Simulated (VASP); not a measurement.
Input of a VASP 6.6.1 run:

The input INCAR:

```
SYSTEM = Ta
ALGO = Normal
DIPOL = 0.5 0.5 0.347
EDIFF = 1E-6
ENCUT = 400
GGA = PE
GGA_COMPAT = .FALSE.
IDIPOL = 3
ISIF = 2
ISMEAR = 1
LASPH = .TRUE.
LCHARG = .FALSE.
LDIPOL = .TRUE.
LREAL = .FALSE.
LWAVE = .FALSE.
NBANDS = 24
NELM = 120
NELMDL = -8
PREC = Accurate
SIGMA = 0.1
```

The input KPOINTS:

```
k-points
0
G
  12 12 1
  0 0 0
```

Contents of POSCAR:

```
Ta
1.0
    2.8742890860      0.0000000043      0.0000000000
   -0.9580963242      2.7099057518      0.0000000000
    0.0000000000      0.0000000000     23.8328973579
Ta
3
Direct
    0.0000000000      0.0000000000      0.2517528570
    0.4997573588      0.5002426412      0.3460890209
   -0.0004197449      0.0004197449      0.4445555331
```

Potentials or basis: VASP PAW PBE potentials, release 64 (Ta_pv).

The run is started by

```console
$ cat potpaw_PBE.64/Ta_pv/POTCAR > POTCAR
$ mpirun -np 1 vasp_std > vasp.out
```

Task: What does it give for the largest force?

Result: 0.469 eV/Å.

Task: What does it give for the band gap on the k mesh?

Result: Zero (an odd number of electrons rules out a gap without spin polarisation).

Forces in eV/Å, atoms in the order of the input:
```
Ta  -0.002  0.002 -0.044
Ta   0.001 -0.001  0.469
Ta   0.001 -0.001 -0.425
```

Caveat: spin-orbit coupling is left out, which moves the levels of the heavy elements.

Time and hardware: the PBE single point behind this (3 atoms in its input) took 4.1 min on one MPI rank of Intel Xeon 8481C. The host was shared with other jobs, which can slow a run.
